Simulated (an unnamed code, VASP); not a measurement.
# Si2W in VASP and in the unnamed code

Contents of INCAR:

```
SYSTEM = Si2W
PREC     = Accurate       ! precision mode
ENCUT    = 520            ! plane-wave cutoff, eV
EDIFF    = 1E-7           ! SCF threshold, eV
ISMEAR   = 0              ! smearing method
SIGMA    = 0.15           ! smearing width, eV
LREAL    = .FALSE.        ! projectors in reciprocal space
LASPH    = .TRUE.         ! aspherical terms in the spheres
NELM     = 100            ! most SCF steps
ALGO     = Fast           ! electronic algorithm
ISIF     = 2              ! what is computed and relaxed
LWAVE    = .FALSE.        ! write WAVECAR
LCHARG   = .TRUE.         ! write CHGCAR
GGA      = PS             ! functional
LVHAR    = .TRUE.       
NBANDS   = 56             ! bands
KPAR     = 4
```

Contents of KPOINTS:

```
regular mesh
0
G
  15 15 3
  0 0 0
```

Contents of POSCAR:

```
Si2W
1.0
   -3.2024995638      0.0000000000      0.0000000000
    0.0000000000     -3.2024995638      0.0000000000
   -1.2809998255      0.0000000000     15.6314650473
Si W
8 4
Direct
    0.3831002111      0.5000000000      0.2922494723
    0.9831002111      1.0000000000      0.0422494723
    0.1831002111      0.5000000000      0.7922494723
    0.7831002111      1.0000000000      0.5422494723
    0.3168997889      0.5000000000      0.4577505277
    0.9168997889      1.0000000000      0.2077505277
    0.1168997889      0.5000000000      0.9577505277
    0.7168997889      1.0000000000      0.7077505277
   -0.3500000000      1.0000000000      0.8750000000
    0.2500000000      0.5000000000      0.6250000000
   -0.1500000000      0.0000000000      0.3750000000
    0.4500000000      0.5000000000      0.1250000000
```

Input for the unnamed code:

```yaml
crystal:
  lattice:
    - [-3.2024995638, 0.0, 0.0]
    - [0.0, -3.2024995638, 0.0]
    - [-1.2809998255, 0.0, 15.6314650473]
  atoms:
    - { symbol: Si, position: [0.3831002111, 0.5, 0.2922494723] }
    - { symbol: Si, position: [0.9831002111, 1.0, 0.0422494723] }
    - { symbol: Si, position: [0.1831002111, 0.5, 0.7922494723] }
    - { symbol: Si, position: [0.7831002111, 1.0, 0.5422494723] }
    - { symbol: Si, position: [0.3168997889, 0.5, 0.4577505277] }
    - { symbol: Si, position: [0.9168997889, 1.0, 0.2077505277] }
    - { symbol: Si, position: [0.1168997889, 0.5, 0.9577505277] }
    - { symbol: Si, position: [0.7168997889, 1.0, 0.7077505277] }
    - { symbol: W, position: [-0.35, 1.0, 0.875] }
    - { symbol: W, position: [0.25, 0.5, 0.625] }
    - { symbol: W, position: [-0.15, 0.0, 0.375] }
    - { symbol: W, position: [0.45, 0.5, 0.125] }
basis:
  ecutwfc: 420
kpoints:
  mp_grid: { grid: [15, 15, 3] }
hamiltonian:
  xc: pbesol
scf:
  occupations: { method: gaussian, width: 0.15 }
output:
  forces: true
  stress: true
  eigenvalues: true
```

Alike in both runs: task single point; functional PBEsol; k mesh 15 × 15 × 3; occupations gaussian, width 0.15 eV; no spin polarisation.

|  | VASP | unnamed code |
| --- | --- | --- |
| version | VASP 6.6.1 | unnamed code |
| potentials or method | VASP PAW PBE potentials, release 64 (Si, W_sv) | scalar-relativistic, plane waves, PAW |
| plane-wave cutoff (eV) | 520 | 420 |
| valence electrons in the cell | 88 | 88 |

|  | VASP | unnamed code | unnamed code less VASP |
| --- | --- | --- | --- |
| gap on the k mesh at the Fermi level (eV) | none | none | - |
| pressure (GPa) | 5.8 | 5.4 | -0.35 |
| traceless stress, the component that is largest in VASP (GPa) | 6.15 | 6.15 | -0.003 |
| rms of the force components (eV/Å) | 1.133 | 1.134 | +0.0003 |

VASP's potentials were made for PBE, not for PBEsol. Atom by atom the forces differ by 0.003 eV/Å (rms over components). A gap of «none» marks a metal or a gap that the smearing closes. With one functional, cell and mesh, what is left measures potentials, basis and numerics.

Spin-orbit coupling is off throughout.

Cost of the runs:

|  | VASP | unnamed code |
| --- | --- | --- |
| wall time | not given | 50 s |
| run on | 4 cores (one MPI rank each) | 2 threads |
| processor | virtual AMD Turin | Arm Neoverse V2 |
| launch command | `mpirun -np 4 vasp_std > vasp.out` | `dft run input.yaml --threads 2 --pin off --max-ram 5120MiB --backend cpu --events-out ev --progress --plain --runs-dir out` |

Each time is that of a single run on a shared host, so it is rough. A time includes anything else that the run computed. The unnamed code was a development build.
